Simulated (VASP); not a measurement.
Set up this calculation in VASP 6.6.1, as the native input.

* Task: single point
* Functional: PBE
* Dispersion: D3(BJ)
* Potentials or basis: VASP PAW PBE potentials, release 64 (Mg, O)
* Cutoff: 520 eV
* k mesh: 9 × 9 × 1
* Occupations: gaussian, width 0.02 eV
* Spin: no spin polarisation
* Dipole correction: yes
* Further INCAR settings: ALGO = Normal; EDIFF = 1e-06; NBANDS = 11; NELMDL = -8

The structure of MgO lies in POSCAR:

```
MgO
1.0
    3.3840000000      0.0000000000      0.0000000000
   -1.6920000000      2.9306299664      0.0000000000
    0.0000000000      0.0000000000     28.0000000000
Mg O
1 1
Direct
    0.3333333333      0.6666666667      0.5101964286
    0.6666666667      0.3333333333      0.4898035714
```

These files were run (other wordings do the same):

INCAR

```
SYSTEM = MgO
ALGO = Normal
DIPOL = 0.5 0.5 0.500
EDIFF = 1E-6
ENCUT = 520
GGA = PE
GGA_COMPAT = .False.
IDIPOL = 3
ISIF = 2
ISMEAR = 0
IVDW = 12
LASPH = .True.
LCHARG = .False.
LDIPOL = .True.
LREAL = .False.
LWAVE = .False.
NBANDS = 11
NELM = 120
NELMDL = -8
PREC = Accurate
SIGMA = 0.02
```

KPOINTS

```
k-points
0
Gamma
  9 9 1
  0 0 0
```

Potentials or basis: VASP PAW PBE potentials, release 64 (Mg, O).

Launch:

```sh
$ cat potpaw_PBE.64/Mg/POTCAR potpaw_PBE.64/O/POTCAR > POTCAR
$ mpirun -np 1 vasp_std > vasp.out
```

It gave:

```
Largest force              : 2.843 eV/Å
Band gap on the k mesh     : 1.73 eV
Dispersion energy per atom : -0.075 eV
```

It took 67 s on 1 thread of Intel Xeon 8481C, on a shared host, peak memory 0.42 GiB.
